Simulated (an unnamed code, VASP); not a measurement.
Two plane-wave programs on HgTe

The input INCAR:

```
  PREC = Accurate
  ENCUT = 520
  EDIFF = 1E-6
  ISMEAR = -1
  SIGMA = 0.02
  LREAL = False
  LASPH = True
  NELM = 150
  ALGO = Normal
  ISIF = 2
  LWAVE = False
  LCHARG = False
  LNONCOLLINEAR = True
  MAGMOM = 0 0 0 0 0 0
  LORBIT = 11
  LSORBIT = True
  GGA_COMPAT = False
  LORBMOM = True
  GGA = PE
  NBANDS = 30
```

KPOINTS

```
regular mesh
0
Gamma
  6 6 6
```

File POSCAR:

```
HgTe
1.0
    0.0000000000      3.3300000000      3.3300000000
    3.3300000000      0.0000000000      3.3300000000
    3.3300000000      3.3300000000      0.0000000000
Hg Te
1 1
Direct
    0.0000000000      0.0000000000      0.0000000000
    0.2500000000      0.2500000000      0.2500000000
```

Input for the unnamed code:

```yaml
crystal:
  lattice:
    - [0, 3.33, 3.33]
    - [3.33, 0, 3.33]
    - [3.33, 3.33, 0]
  atoms:
    - { symbol: Hg, position: [0, 0, 0] }
    - { symbol: Te, position: [0.25, 0.25, 0.25] }
kpoints:
  mp_grid: { grid: [6, 6, 6] }
hamiltonian:
  xc: pbe
  pseudopotentials: { kind: paw_fr, source: dft }
scf:
  occupations: { method: fermi_dirac, width: 0.02 }
output:
  forces: true
  stress: true
  eigenvalues: true
magnetization:
  noncollinear: true
  spin_orbit: true
```

Alike in both runs: task single point; functional PBE; k mesh 6 × 6 × 6; occupations fermi-dirac, width 0.02 eV; non-collinear spin, spin-orbit coupling.

```csv
,VASP,unnamed code
version,VASP 6.6.1,unnamed-code development build
potentials or method,"VASP PAW PBE potentials, release 64 (Hg, Te)","plane waves, PAW datasets (hand-made set)"
plane-wave cutoff (eV),520,690
valence electrons in the cell,18,36
```

|  | VASP | unnamed code | unnamed code less VASP |
| --- | --- | --- | --- |
| net moment per atom (μB) | 0.00 | 0.00 | 0.000 |

VASP's potentials hold 18 valence electrons a cell and the unnamed code's 36, so a difference there can come from the potentials and not from the codes.

Command: `mpirun -np 1 vasp_ncl > vasp.out`.
